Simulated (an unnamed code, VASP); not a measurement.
# Bi2Se3: VASP beside the unnamed code

```
CELL_PARAMETERS angstrom
4.13352 0.00000 0.00000
-2.06676 3.57973 0.00000
0.00000 0.00000 10.80661
ATOMIC_POSITIONS crystal
Bi 0.00000 0.00000 0.66508
Bi 0.00000 0.00000 0.28553
Se 0.66667 0.33333 0.13810
Se 0.33333 0.66667 0.81592
Se 0.33333 0.66667 0.47038
```

Change from the starting cell: species swapped into the B2Pt3 type (Cm, No. 8).

Alike in both runs: functional PBE; k mesh 12 × 12 × 4; occupations gaussian, width 0.02 eV; no spin polarisation.

The unnamed code relaxed the structure, and its values are those at the end. VASP's run is a single point on that final structure, the one shown.

|  | VASP | unnamed code |
| --- | --- | --- |
| version | VASP 6.6.1 | unnamed code |
| potentials or method | VASP PAW PBE potentials, release 64 (Bi_d, Se) | scalar-relativistic, plane waves, PAW |
| plane-wave cutoff (eV) | 500 | 420 |
| valence electrons in the cell | 48 | 78 |

|  | VASP | unnamed code | unnamed code less VASP |
| --- | --- | --- | --- |
| gap on the k mesh at the Fermi level (eV) | 0.78 | 0.79 | +0.003 |
| least direct gap on the mesh (eV) | 0.95 | 0.95 | +0.001 |
| pressure (GPa) | 0.0 | 0.0 | -0.02 |
| rms of the force components (eV/Å) | 0.004 | 0.002 | -0.0024 |

The functional is the same, so the differences come from potentials, cutoffs and numerics. VASP's potentials hold 48 valence electrons a cell and the unnamed code's 78, so a difference there can come from the potentials and not from the codes.

Spin-orbit coupling is off throughout.

Time and hardware:

- unnamed code: 5.0 min of wall time on 1 thread of an Arm Neoverse V1, started by `dft run input.yaml --threads 1 --pin off --max-ram 2560MiB --backend cpu --events-out ev --progress --plain --runs-dir out`.

Each time is that of a single run on a host shared with other jobs, which can slow it. The unnamed code's time covers its whole relaxation, of 6 steps. The unnamed code was a development build.
